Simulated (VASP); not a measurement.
Set up this calculation in VASP 6.6.1, as the native input.

```
Task                   : single point
Functional             : PBE
Potentials or basis    : VASP PAW PBE potentials, release 64 (Zr_sv, O)
Cutoff                 : 600 eV
k mesh                 : 2 × 2 × 2, shifted
Occupations            : gaussian, width 0.02 eV
Spin                   : no spin polarisation
Dipole correction      : no
Further INCAR settings : ALGO = Normal; EDIFF = 1e-06; NBANDS = 114
```

The structure of ZrO2 lies in POSCAR:

```
ZrO2
1.0
   -4.2974406737      0.0000000000     -5.2917550988
    5.1895663875      5.2420801040     -0.0119864078
    5.1895663875     -5.2420801040     -0.0119864078
Zr O
8 16
Direct
    0.2099725405      0.4452961237      0.4911513746
    0.2099895165      0.9452972121      0.9911820480
    0.7099708191      0.4891379788      0.9473073525
    0.7100416452      0.9891799719      0.4473510804
    0.2899763480      0.0110802809      0.5569494343
    0.2900088948      0.5110976126      0.0569981617
    0.7899787330      0.0549101319      0.0131047139
    0.7899894523      0.5549474592      0.5130745957
    0.1506652972      0.6945555687      0.5237716310
    0.1507023645      0.1946114540      0.0236926680
    0.6506175493      0.0216882484      0.6965721039
    0.6507619099      0.5218673689      0.1966079232
    0.9754651908      0.3907992415      0.1359772012
    0.9754987605      0.8908501582      0.6359134290
    0.5244758362      0.3662999246      0.6114559095
    0.5245107418      0.8663241545      0.1114693215
    0.4754618544      0.1339619866      0.8928510440
    0.4754616138      0.6339131554      0.3928368838
    0.0244940855      0.1094435437      0.3682686550
    0.0244977126      0.6093800503      0.8683264480
    0.3493182675      0.4785953936      0.8077062075
    0.3492225266      0.9784299406      0.3076618652
    0.8492283095      0.8056623843      0.9803761392
    0.8492615854      0.3056467971      0.4804838283
```

These files were run (other wordings do the same):

INCAR

```
PREC = Accurate ; ENCUT = 600
EDIFF = 1E-6 ; ISMEAR = 0
SIGMA = 0.02 ; LREAL = F
LASPH = T ; NELM = 120
ALGO = Normal ; ISIF = 2
LWAVE = F ; LCHARG = F
GGA = PE ; NBANDS = 114
GGA_COMPAT = F
```

KPOINTS

```
Automatic mesh
0
Gamma
  2 2 2
  0.5 0.5 0.5
```

Potentials or basis: VASP PAW PBE potentials, release 64 (Zr_sv, O).

Launch:

```sh
$ cat potpaw_PBE.64/Zr_sv/POTCAR potpaw_PBE.64/O/POTCAR > POTCAR
$ mpirun -np 1 vasp_std > vasp.out
```

It gave:

```json
{
  "Pressure": "0.1 GPa",
  "Largest force": "0.030 eV/Å",
  "Band gap on the k mesh": "3.85 eV"
}
```

Caveat: the k points lie up to 0.55 Å⁻¹ apart; a shifted mesh leaves out Γ, where band edges can lie.

Run time: 3.3 min on 1 thread of Oxide Virtual Turin-like Processor, on a shared host, peak memory 0.47 GiB.
